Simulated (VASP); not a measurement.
A run of VASP 6.6.1 is set up as follows.

The input INCAR:

```
SYSTEM = K
PREC     = Accurate       ! precision mode
ENCUT    = 500            ! plane-wave cutoff, eV
EDIFF    = 1E-7           ! SCF threshold, eV
ISMEAR   = 1              ! smearing method
SIGMA    = 0.02           ! smearing width, eV
LREAL    = .FALSE.        ! projectors in reciprocal space
LASPH    = .TRUE.         ! aspherical terms in the spheres
NELM     = 120            ! most SCF steps
ALGO     = Normal         ! electronic algorithm
ISIF     = 8              ! what is computed and relaxed
LWAVE    = .FALSE.        ! write WAVECAR
LCHARG   = .FALSE.        ! write CHGCAR
GGA      = PS             ! functional
IBRION   = 2              ! ionic algorithm
NSW      = 80             ! ionic steps
EDIFFG   = -0.01          ! ionic threshold
GGA_COMPAT= .FALSE.      
NELMIN   = 4
```

Contents of KPOINTS:

```
Automatic mesh
0
G
  6 6 6
  0 0 0
```

File POSCAR:

```
K
1.0
   -2.6125000000      2.6125000000      2.6125000000
    2.6125000000     -2.6125000000      2.6125000000
    2.6125000000      2.6125000000     -2.6125000000
K
1
Direct
    0.0000000000      0.0000000000      0.0000000000
```

Potentials or basis: VASP PAW PBE potentials, release 64 (K_sv).

Run with:

```sh
$ cat potpaw_PBE.64/K_sv/POTCAR > POTCAR
$ mpirun -np 1 vasp_std > vasp.out
```

Task: Predict the band gap on the k mesh.

Result: Zero (an odd number of electrons rules out a gap without spin polarisation).

Final structure:
```yaml
crystal:
  lattice:
    - [-2.61250, 2.61250, 2.61250]
    - [2.61250, -2.61250, 2.61250]
    - [2.61250, 2.61250, -2.61250]
  atoms:
    - { symbol: K, position: [0.00000, 0.00000, 0.00000] }
```

The PBEsol cell relaxation behind this took 14 s on one MPI rank of Intel Xeon 6975P-C (Granite Rapids). The host was shared, so the time is rough.
